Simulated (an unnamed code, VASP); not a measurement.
Cr in VASP and in the unnamed code

Contents of INCAR:

```
SYSTEM = Cr
  PREC = Accurate
  ENCUT = 520
  EDIFF = 1E-6
  ISMEAR = -1
  SIGMA = 0.05
  LREAL = .FALSE.
  LASPH = .TRUE.
  NELM = 150
  ALGO = Normal
  ISIF = 2
  LWAVE = .FALSE.
  LCHARG = .FALSE.
  ISPIN = 2
  MAGMOM = 1.453 -1.453
  LORBIT = 11
  LMAXMIX = 4
  NBANDS = 23
```

File KPOINTS:

```
Automatic mesh
0
G
  18 18 18
  0 0 0
```

Contents of POSCAR:

```
Cr
1.0
    0.0000000000      2.5054137980      2.5054137980
    2.5054137980      0.0000000000      2.5054137980
    2.5054137980      2.5054137980      0.0000000000
Cr
2
Direct
    0.1250000000      0.1250000000      0.1250000000
    0.8750000000      0.8750000000      0.8750000000
```

Input for the unnamed code:

```yaml
crystal:
  lattice:
    - [0.0, 2.505413798, 2.505413798]
    - [2.505413798, 0.0, 2.505413798]
    - [2.505413798, 2.505413798, 0.0]
  atoms:
    - { symbol: Cr, position: [0.125, 0.125, 0.125], spin: 1.453 }
    - { symbol: Cr, position: [0.875, 0.875, 0.875], spin: -1.453 }
hamiltonian:
  xc: lda
  pseudopotentials:
    kind: paw
    paw:
      Cr: "pseudopotentials/Cr.paw"
basis:
  ecutwfc: 420
  fft_grid_basis: typed
kpoints:
  mp_grid: { grid: [18, 18, 18], shift: [0, 0, 0] }
magnetization:
  spin_polarized: true
scf:
  occupations: { method: fermi_dirac, width: 0.05 }
output:
  write_density: true
  write_potential: true
  elf: true
  volumetric_format: npy
```

Alike in both runs: task single point; functional LDA; k mesh 18 × 18 × 18; occupations fermi-dirac, width 0.05 eV; collinear spin.

```csv
,VASP,unnamed code
version,VASP 6.6.1,unnamed code
potentials or method,"VASP PAW LDA potentials, release 64 (Cr_pv), cutoff 520 eV","plane waves (420 eV) with PAW, scalar-relativistic"
valence electrons in the cell,24,28
```

```tsv
	VASP	unnamed code	unnamed code less VASP
net moment per atom (μB)	0.00	0.00	0.000
size of the moment on the site where the two differ most (μB)	1.41	1.45	+0.036
```

LDA's correlation is that of Perdew and Zunger in VASP and of Perdew and Wang (1992) in the unnamed code. Site moments also hang on the region over which each program counts them. VASP's potentials hold 24 valence electrons a cell and the unnamed code's 28, so a difference there can come from the potentials and not from the codes.

How long it took:

- unnamed code: 21 s of wall time on 2 threads of an Arm Neoverse V1.

Each run was timed once on a host shared with other jobs, which can slow it. A time includes anything else that the run computed. The unnamed code was a development build.
